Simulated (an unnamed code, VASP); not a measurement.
**Two plane-wave programs on Ga**

File INCAR:

```
SYSTEM = Ga
PREC = Accurate
ENCUT = 600
EDIFF = 1E-7
ISMEAR = 0
SIGMA = 0.1
LREAL = .FALSE.
LASPH = .TRUE.
NELM = 80
ALGO = Fast
ISIF = 3
LWAVE = .FALSE.
LCHARG = .FALSE.
GGA = PE
IBRION = 2
NSW = 90
EDIFFG = -0.04
```

The input KPOINTS:

```
regular mesh
0
G
  3 3 6
  0 0 0
```

File POSCAR:

```
Ga
1.0
    5.9347903700      0.0000000000      0.0000000000
   -2.9673951900      5.1396792300      0.0000000000
    0.0000000000      0.0000000000      3.4480540400
Ga
6
Direct
    0.1912880200      0.8087119800      0.2500000000
    0.1912880200      0.3825760300      0.2500000000
    0.6174239700      0.8087119800      0.2500000000
    0.8087119800      0.1912880200      0.7500000000
    0.8087119800      0.6174239700      0.7500000000
    0.3825760300      0.1912880200      0.7500000000
```

Input for the unnamed code:

```yaml
crystal:
  lattice:
    - [5.93479037, 0.0, 0.0]
    - [-2.96739519, 5.13967923, 0.0]
    - [0.0, 0.0, 3.44805404]
  atoms:
    - { symbol: Ga, position: [0.19128802, 0.80871198, 0.25] }
    - { symbol: Ga, position: [0.19128802, 0.38257603, 0.25] }
    - { symbol: Ga, position: [0.61742397, 0.80871198, 0.25] }
    - { symbol: Ga, position: [0.80871198, 0.19128802, 0.75] }
    - { symbol: Ga, position: [0.80871198, 0.61742397, 0.75] }
    - { symbol: Ga, position: [0.38257603, 0.19128802, 0.75] }
basis:
  ecutwfc: 420
kpoints:
  mp_grid: { grid: [3, 3, 6] }
hamiltonian:
  xc: pbe
scf:
  occupations: { method: gaussian, width: 0.1 }
  lower_state_search: "off"
output:
  forces: true
  stress: true
  eigenvalues: true
relax:
  adjacent_minimum: "off"
  f_tol: 0.04
  max_steps: 70
  cell: { stress_tol: 0.4 }
```

Alike in both runs: task relaxation of cell and atoms; functional PBE; k mesh 3 × 3 × 6; occupations gaussian, width 0.1 eV; no spin polarisation.

```csv
,VASP,unnamed code
version,VASP 6.6.1,unnamed code
potentials or method,"VASP PAW PBE potentials, release 64 (Ga_d), cutoff 600 eV","scalar-relativistic, plane waves, PAW"
valence electrons in the cell,78,78
```

VASP gave:

| Property | Result |
| --- | --- |
| gap on the k mesh at the Fermi level, each at its own relaxed structure (eV) | none |
| relaxed volume (Å³/atom) | 20.33 |
| relaxed cell length with the largest relative difference (Å) | 4.156 |

Estimate the unnamed code's values.

gap on the k mesh at the Fermi level, each at its own relaxed structure (eV): none; relaxed volume (Å³/atom): 20.23; relaxed cell length with the largest relative difference (Å): 4.140.

A gap of «none» marks a metal or a gap that the smearing closes.

The k mesh is coarse, so the values compare programs but aren't converged. Noted on VASP's run: the volume moved by over 15 %.

How long it took:

- unnamed code: 56 s of wall time on 1 thread of an Arm Neoverse V1, started by `dft run input.yaml --threads 1 --pin off --max-ram 2560MiB --backend cpu --events-out ev --progress --plain --runs-dir out`.

Each time is that of a single run on a shared host, so it is rough. The unnamed code's time covers its whole relaxation, of 11 steps. The unnamed code was a development build.
